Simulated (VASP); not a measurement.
Here is a VASP 6.6.1 calculation.

File INCAR:

```
PREC = Accurate
ENCUT = 520
EDIFF = 1E-6
ISMEAR = 0
SIGMA = 0.05
LREAL = False
LASPH = True
NELM = 200
ALGO = Normal
ISIF = 2
LWAVE = False
LCHARG = False
ISPIN = 2
MAGMOM = 0 0 2
LORBIT = 11
LDIPOL = True
IDIPOL = 3
DIPOL = 0.5 0.5 0.290
GGA = PE
IVDW = 12
NBANDS = 22
GGA_COMPAT = False
NELMDL = -8
```

KPOINTS

```
Automatic mesh
0
Gamma
  9 9 1
```

The input POSCAR:

```
GaAsC
1.0
    4.0237047014      0.0000000000      0.0000000000
   -2.0118523507      3.4846304888      0.0000000000
    0.0000000000      0.0000000000     17.5874964645
Ga As C
1 1 1
Direct
    0.3333333333      0.6666666667      0.2608385152
    0.6666666667      0.3333333333      0.2274343030
    1.2222222222     -0.2222222222      0.3819472816
```

Potentials or basis: VASP PAW PBE potentials, release 64 (Ga_d, As, C).

Launch:

```sh
$ cat potpaw_PBE.64/Ga_d/POTCAR potpaw_PBE.64/As/POTCAR potpaw_PBE.64/C/POTCAR > POTCAR
$ mpirun -np 1 vasp_std > vasp.out
```

Predict the band gap on the k mesh.

0.06 eV.

What does it give for the largest force?

1.325 eV/Å.

Predict the dispersion energy per atom.

-0.139 eV.

Forces in eV/Å, atoms in the order of the input:
```
Ga  -0.196  0.113  1.305
As  -0.039  0.022 -0.094
C    0.234 -0.135 -1.211
```

The PBE+D3(BJ) single point behind this (3 atoms in its input) took 12 min on one MPI rank of Intel Xeon 8259CL. The host was shared, so the time is rough.
